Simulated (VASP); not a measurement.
**MgI2: single point with PBE**

MgI2, a slab with vacuum:

```
CELL_PARAMETERS angstrom
4.08605 0.00000 0.00000
-2.04303 3.53863 0.00000
0.00000 0.00000 30.90767
ATOMIC_POSITIONS crystal
Mg 0.33333 0.66667 0.29119
I 0.66667 0.33333 0.35075
I 0.66667 0.33333 0.23163
```

| Property | Result |
| --- | --- |
| Program | VASP 6.6.1 |
| Task | single point |
| Functional | PBE |
| Potentials or basis | VASP PAW PBE potentials, release 64 (Mg, I) |
| Cutoff | 520 eV |
| k mesh | 12 × 12 × 1 |
| Occupations | gaussian, width 0.01 eV |
| Spin | no spin polarisation |

| Quantity | Value |
| --- | --- |
| Largest force | 0.056 eV/Å |
| Band gap on the k mesh | 2.97 eV (least direct gap 3.05 eV) |

Forces on the atoms (eV/Å):
```
Mg   0.000  0.000  0.000
I    0.000  0.000  0.056
I    0.000  0.000 -0.056
```

Levels at points of the mesh, in eV from the valence-band top:
```tsv
k point	band 5	band 6	band 7	band 8	band 9	band 10	band 11	band 12
(0.00, 0.00, 0.00)	-0.46	-0.46	0.00	0.00	3.05	5.12	5.54	5.99
(0.50, 0.00, 0.00)	-2.56	-1.24	-0.69	-0.44	2.97	3.74	5.48	6.82
```

Run time: 100 s on 1 thread of Oxide Virtual Turin-like Processor (shared host), peak memory 0.54 GiB.

Caveat: spin-orbit coupling is left out, which moves the levels of the heavy elements.
